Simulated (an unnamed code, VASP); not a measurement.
## CaScC4N4 in VASP and in the unnamed code

```
Ca Sc C N
1.0
     7.63110    0.00000    0.00000
     0.00000    7.63110    0.00000
     0.00000    0.00000    4.04477
Ca Sc C N
1 1 4 4
Direct
  0.00000 0.00000 0.00000
  0.50000 0.50000 0.00000
  0.19514 0.80486 0.00000
  0.80486 0.19514 0.00000
  0.19514 0.19514 0.00000
  0.80486 0.80486 0.00000
  0.30356 0.69644 0.00000
  0.69644 0.30356 0.00000
  0.30356 0.30356 0.00000
  0.69644 0.69644 0.00000
```

Alike in both runs: task single point; functional PBE; k mesh 2 × 2 × 4; occupations gaussian, width 0.1 eV; collinear spin.

|  | VASP | unnamed code |
| --- | --- | --- |
| version | VASP 6.6.1 | unnamed code |
| potentials or method | VASP PAW PBE potentials, release 64 (Ca_sv, Sc_sv, C, N) | scalar-relativistic, plane waves, PAW |
| plane-wave cutoff (eV) | 520 | 420 |
| valence electrons in the cell | 57 | 57 |

|  | VASP | unnamed code | unnamed code less VASP |
| --- | --- | --- | --- |
| gap on the k mesh at the Fermi level (eV) | none | none | - |
| pressure (GPa) | 11.0 | 10.3 | -0.72 |
| traceless stress, the component that is largest in VASP (GPa) | -10.69 | -9.81 | +0.875 |
| rms of the force components (eV/Å) | 1.273 | 1.319 | +0.0460 |
| net moment per atom (μB) | 0.08 | 0.00 | -0.078 |
| size of the moment on the site where the two differ most (μB) | 0.39 | 0.00 | -0.386 |

Site moments also hang on the region over which each program counts them. Atom by atom the forces differ by 0.046 eV/Å (rms over components). A gap of «none» marks a metal or a gap that the smearing closes. The functional is the same, so the differences come from potentials, cutoffs and numerics. The unnamed code's warnings: seeded moment not kept.

The k mesh is coarse, so the values compare programs but aren't converged. Noted on VASP's run: the standard files for N, O and F lose accuracy on very short bonds.

Time and hardware:

|  | VASP | unnamed code |
| --- | --- | --- |
| wall time | not given | 13 s |
| run on | 1 core | 1 thread |
| processor | Intel Xeon Platinum 8559C (Emerald Rapids) | Intel Xeon 6975P-C (Granite Rapids) |
| launch command | `mpirun -np 1 vasp_std > vasp.out` | `dft run input.yaml --threads 1 --pin off --max-ram 2560MiB --backend cpu --events-out ev --progress --plain --runs-dir out` |

Each time is that of a single run on a host shared with other jobs, which can slow it. A run may also have computed things that aren't shown. The unnamed code was a development build.
